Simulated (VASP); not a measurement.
GaN, 8 atoms in the cell. The structure is hexagonal, space group P6_3mc (No. 186). Conventional cell: a = 3.212 Å, b = 3.212 Å, c = 10.357 Å, α = 90.00°, β = 90.00°, γ = 120.00°. Ga (site symmetry 3m) has 4 N at 1.95 to 2.00 Å within 2.6 Å. Ga (site symmetry 3m) has 3 N at 1.94 Å within 2.6 Å. Within 2.6 Å of N (site symmetry 3m) lie 4 Ga at 1.94 to 2.00 Å. N (site symmetry 3m) has 3 Ga at 1.95 Å within 2.6 Å. 

* Program: VASP 6.6.1
* Task: single point
* Functional: LDA
* Potentials or basis: VASP PAW LDA potentials, release 64 (Ga_d, N)
* Cutoff: 520 eV
* k mesh: 10 × 10 × 3
* Occupations: fermi-dirac, width 0.05 eV
* Spin: no spin polarisation
* Dipole correction: no
* Further INCAR settings: ALGO = Normal; EDIFF = 1e-07; NBANDS = 46

Potentials or basis: VASP PAW LDA potentials, release 64 (Ga_d, N).

The run is started by

```console
$ cat potpaw_LDA.64/Ga_d/POTCAR potpaw_LDA.64/N/POTCAR > POTCAR
$ mpirun -np 1 vasp_std > vasp.out
```

Hardware: 1 thread of AMD EPYC 9R45 96-Core Processor (Zen 5), with other jobs on the host.

Task: How long does it take, and how much memory?

Result: Run time: 82 s on 1 thread of AMD EPYC 9R45 96-Core Processor (Zen 5) (shared host), peak memory 0.19 GiB. Counts: scf iterations 17, k points 28.
